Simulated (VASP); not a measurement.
A run of VASP 6.6.1:

INCAR

```
SYSTEM = Rb
PREC = Accurate
ENCUT = 500
EDIFF = 1E-7
ISMEAR = -1
SIGMA = 0.1
LREAL = .FALSE.
LASPH = .TRUE.
NELM = 120
ALGO = Normal
ISIF = 3
LWAVE = .FALSE.
LCHARG = .FALSE.
GGA = CA
IBRION = 2
NSW = 80
EDIFFG = -0.01
GGA_COMPAT = .FALSE.
NELMIN = 4
```

KPOINTS

```
regular mesh
0
G
  8 8 8
  0 0 0
```

File POSCAR:

```
Rb
1.0
   -2.7925000000      2.7925000000      2.7925000000
    2.7925000000     -2.7925000000      2.7925000000
    2.7925000000      2.7925000000     -2.7925000000
Rb
1
Direct
    0.0000000000      0.0000000000      0.0000000000
```

Potentials or basis: VASP PAW LDA potentials, release 64 (Rb_sv).

Run with:

```sh
$ cat potpaw_LDA.64/Rb_sv/POTCAR > POTCAR
$ mpirun -np 1 vasp_std > vasp.out
```

Hardware: 1 thread of Intel Xeon 8481C, on a shared host.

Problem. How long does it take, and how much memory?

Solution. Run time: 45 s on 1 thread of Intel Xeon 8481C (shared host), peak memory 0.18 GiB. Counts: scf iterations 36, k points 29, ion steps 4.
